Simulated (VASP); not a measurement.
CsCl:

```xyz
2
Lattice="0.0000 3.5066 3.5066 3.5066 0.0000 3.5066 3.5066 3.5066 0.0000" Properties=species:S:1:pos:R:3 pbc="T T T"
Cs    0.0000    0.0000    0.0000
Cl    3.5066    3.5066    3.5066
```

Base run:

* Program: VASP 6.6.1
* Functional: PBE
* Potentials or basis: VASP PAW PBE potentials, release 64 (Cs_sv, Cl)
* Cutoff: 500 eV
* k mesh: 4 × 4 × 4
* Occupations: methfessel-paxton, width 0.1 eV
* Spin: no spin polarisation
* Hubbard terms: Cl p U = 1.8 eV

Its results: band gap on the k mesh 4.97 eV (least direct gap 4.98 eV); pressure 0.3 GPa.

Question: The run is repeated on the same cell with these changes: occupations from methfessel-paxton, width 0.1 eV to gaussian, width 0.1 eV; hubbard terms from Cl p U = 1.8 eV to Cl p U = 6.4 eV. What comes out?

Answer: Band gap on the k mesh 5.15 eV (least direct gap 5.17 eV); pressure 0.2 GPa.

Caveats: spin-orbit coupling is left out, which moves the levels of the heavy elements.

A k mesh can miss the band edges.

Cost: two timed runs behind this (PBE+U single point; inputs of 2 atoms) needed 12 s of wall time each, on one MPI rank of Intel Xeon Platinum 8259CL (Skylake/Cascade Lake). Launch command: `mpirun -np 1 vasp_std > vasp.out`. The hosts were shared with other jobs, which can slow a run.
